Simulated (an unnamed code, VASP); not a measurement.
# Cu2H in VASP and in the unnamed code

INCAR

```
PREC = Accurate ; ENCUT = 600
EDIFF = 1E-6 ; ISMEAR = 0
SIGMA = 0.1 ; LREAL = False
LASPH = True ; NELM = 60
ALGO = Normal ; ISIF = 3
LWAVE = False ; LCHARG = False
GGA = PE ; IBRION = 2
NSW = 90 ; EDIFFG = -0.04
```

The input KPOINTS:

```
Automatic mesh
0
Gamma
  6 6 6
```

Contents of POSCAR:

```
Cu2H
1.0
   -1.8732151953      1.8732151953      4.7085255926
    1.8732151953     -1.8732151953      4.7085255926
    1.8732151953      1.8732151953     -4.7085255926
Cu H
4 2
Direct
    0.2066000000      0.2066000000      0.0000000000
    0.9566000000      0.4566000000      0.5000000000
    0.5434000000      0.0434000000      0.5000000000
    0.7934000000      0.7934000000      0.0000000000
    0.0000000000      0.0000000000      0.0000000000
    0.7500000000      0.2500000000      0.5000000000
```

Input for the unnamed code:

```yaml
crystal:
  lattice:
    - [-1.8732151953, 1.8732151953, 4.7085255926]
    - [1.8732151953, -1.8732151953, 4.7085255926]
    - [1.8732151953, 1.8732151953, -4.7085255926]
  atoms:
    - { symbol: Cu, position: [0.2066, 0.2066, 0.0] }
    - { symbol: Cu, position: [0.9566, 0.4566, 0.5] }
    - { symbol: Cu, position: [0.5434, 0.0434, 0.5] }
    - { symbol: Cu, position: [0.7934, 0.7934, 0.0] }
    - { symbol: H, position: [0.0, 0.0, 0.0] }
    - { symbol: H, position: [0.75, 0.25, 0.5] }
basis:
  ecutwfc: 420
kpoints:
  mp_grid: { grid: [6, 6, 6] }
hamiltonian:
  xc: pbe
scf:
  occupations: { method: gaussian, width: 0.1 }
  lower_state_search: "off"
output:
  forces: true
  stress: true
  eigenvalues: true
relax:
  adjacent_minimum: "off"
  f_tol: 0.04
  max_steps: 70
  cell: { stress_tol: 0.4 }
```

Alike in both runs: task relaxation of cell and atoms; functional PBE; k mesh 6 × 6 × 6; occupations gaussian, width 0.1 eV; no spin polarisation.

|  | VASP | unnamed code |
| --- | --- | --- |
| version | VASP 6.6.1 | unnamed code |
| potentials or method | VASP PAW PBE potentials, release 64 (Cu, H), cutoff 600 eV | scalar-relativistic, plane waves, PAW |
| valence electrons in the cell | 46 | 78 |

VASP gave:

* gap on the k mesh at the Fermi level, each at its own relaxed structure (eV): none
* relaxed volume (Å³/atom): 8.92
* relaxed length of the cell vector where the two differ most in proportion (Å): 4.682

Problem. Which values does the unnamed code return?

Solution. gap on the k mesh at the Fermi level, each at its own relaxed structure (eV): none; relaxed volume (Å³/atom): 8.91; relaxed length of the cell vector where the two differ most in proportion (Å): 4.650.

A gap of «none» marks a metal or a gap that the smearing closes. VASP's potentials hold 46 valence electrons a cell and the unnamed code's 78, so a difference there can come from the potentials and not from the codes.

The k mesh is coarse, so the values compare programs but aren't converged. Noted on VASP's run: the volume moved by over 15 %.

Time and hardware:

- unnamed code: 44 s of wall time on 1 thread of an Arm Neoverse V2, started by `dft run input.yaml --threads 1 --pin off --max-ram 2560MiB --backend cpu --events-out ev --progress --plain --runs-dir out`.

Each time is that of a single run on a host shared with other jobs, which can slow it. The unnamed code's time covers its whole relaxation, of 7 steps. The unnamed code was a development build.
